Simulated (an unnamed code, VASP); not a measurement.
## MoS2: VASP beside the unnamed code

INCAR

```
PREC     = Accurate       # precision mode
ENCUT    = 520            # plane-wave cutoff, eV
EDIFF    = 1E-7           # SCF threshold, eV
ISMEAR   = 0              # smearing method
SIGMA    = 0.05           # smearing width, eV
LREAL    = False          # projectors in reciprocal space
LASPH    = True           # aspherical terms in the spheres
NELM     = 60             # most SCF steps
ALGO     = Normal         # electronic algorithm
ISIF     = 2              # what is computed and relaxed
LWAVE    = False          # write WAVECAR
LCHARG   = True           # write CHGCAR
GGA      = PE             # functional
IVDW     = 12             # dispersion correction
LELF     = True           # ELF
LVHAR    = True         
NBANDS   = 20             # bands
```

KPOINTS

```
regular mesh
0
Gamma
  12 12 12
```

POSCAR

```
MoS2
1.0
    1.5764743789      0.9101779070      5.9965349857
   -1.5764743789      0.9101779070      5.9965349857
    0.0000000000     -1.8203558141      5.9965349857
Mo S
1 2
Direct
   -0.0274599339     -0.0274599339      0.0549716823
    0.7947598625      0.7947598625      0.6711576534
    0.6207573594      0.6207573594      0.4976560885
```

Input for the unnamed code:

```yaml
crystal:
  lattice:
    - [1.5764743789, 0.910177907, 5.9965349857]
    - [-1.5764743789, 0.910177907, 5.9965349857]
    - [0.0, -1.8203558141, 5.9965349857]
  atoms:
    - { symbol: Mo, position: [-0.0274599339, -0.0274599339, 0.0549716823] }
    - { symbol: S, position: [0.7947598625, 0.7947598625, 0.6711576534] }
    - { symbol: S, position: [0.6207573594, 0.6207573594, 0.4976560885] }
basis:
  ecutwfc: 420
kpoints:
  mp_grid: { grid: [12, 12, 12] }
hamiltonian:
  xc: pbe
  dispersion: d3bj
scf:
  occupations: { method: gaussian, width: 0.05 }
output:
  forces: true
  stress: true
  eigenvalues: true
```

Change from the starting cell: mode 6 (380.0 1/cm) frozen in, largest displacement +0.225 Å.

Alike in both runs: task single point; functional PBE; dispersion D3(BJ); k mesh 12 × 12 × 12; occupations gaussian, width 0.05 eV; no spin polarisation.

|  | VASP | unnamed code |
| --- | --- | --- |
| version | VASP 6.6.1 | unnamed code |
| potentials or method | VASP PAW PBE potentials, release 64 (Mo_sv, S) | scalar-relativistic, plane waves, PAW |
| plane-wave cutoff (eV) | 520 | 420 |
| valence electrons in the cell | 26 | 26 |

|  | VASP | unnamed code | unnamed code less VASP |
| --- | --- | --- | --- |
| gap on the k mesh at the Fermi level (eV) | none | none | - |
| pressure (GPa) | 10.6 | 10.8 | +0.22 |
| traceless stress, the component that is largest in VASP (GPa) | -12.26 | -12.42 | -0.157 |
| rms of the force components (eV/Å) | 3.161 | 3.180 | +0.0191 |

Atom by atom the forces differ by 0.021 eV/Å (rms over components). A gap of «none» marks a metal or a gap that the smearing closes.

Time and hardware:

|  | VASP | unnamed code |
| --- | --- | --- |
| wall time | not given | 41 s |
| run on | 1 core | 2 threads |
| processor | AMD EPYC 9R45 (Zen 5) | Intel Xeon at 2.5 GHz (Skylake/Cascade Lake) |
| launch command | `mpirun -np 1 vasp_std > vasp.out` | `dft run input.yaml --threads 2 --pin off --max-ram 5120MiB --backend cpu --events-out ev --progress --plain --runs-dir out` |

Each time is that of a single run on a shared host, so it is rough. A run may also have computed things that aren't shown. The unnamed code was a development build. These times show the scale of the cost.
